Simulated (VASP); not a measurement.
Wanted: the native input for a VASP 6.6.1 run.

| Item | Value |
| --- | --- |
| Task | single point |
| Functional | PBE |
| Potentials or basis | VASP PAW PBE potentials, release 64 (Al, As) |
| Cutoff | 500 eV |
| k mesh | 4 × 4 × 4 |
| Occupations | gaussian, width 0.01 eV |
| Spin | no spin polarisation |
| Dipole correction | no |
| Further INCAR settings | ALGO = Normal; EDIFF = 1e-06; NBANDS = 11 |

The structure of AlAs lies in POSCAR:

```
AlAs
1.0
    0.0000000000      2.8389246373      2.8389246373
    2.8389246373      0.0000000000      2.8389246373
    2.8389246373      2.8389246373      0.0000000000
Al As
1 1
Direct
    0.0000000000      0.0000000000      0.0000000000
    0.2500000000      0.2500000000      0.2500000000
```

One way to write it, as run:

INCAR

```
SYSTEM = AlAs
PREC     = Accurate       ! precision mode
ENCUT    = 500            ! plane-wave cutoff, eV
EDIFF    = 1E-6           ! SCF threshold, eV
ISMEAR   = 0              ! smearing method
SIGMA    = 0.01           ! smearing width, eV
LREAL    = .False.        ! projectors in reciprocal space
LASPH    = .True.         ! aspherical terms in the spheres
NELM     = 120            ! most SCF steps
ALGO     = Normal         ! electronic algorithm
ISIF     = 2              ! what is computed and relaxed
LWAVE    = .False.        ! write WAVECAR
LCHARG   = .False.        ! write CHGCAR
GGA      = PE             ! functional
NBANDS   = 11             ! bands
GGA_COMPAT= .False.
```

KPOINTS

```
regular mesh
0
Gamma
  4 4 4
  0 0 0
```

Potentials or basis: VASP PAW PBE potentials, release 64 (Al, As).

Command:

```console
$ cat potpaw_PBE.64/Al/POTCAR potpaw_PBE.64/As/POTCAR > POTCAR
$ mpirun -np 1 vasp_std > vasp.out
```

It gave:

The pressure is 2.4 GPa and the band gap on the k mesh is 1.43 eV (least direct gap 1.98 eV).

Caveat: the k points lie up to 0.48 Å⁻¹ apart.

It took 5.6 s on 1 thread of Intel(R) Xeon(R) 6975P-C (Granite Rapids) (shared host), peak memory 0.16 GiB.
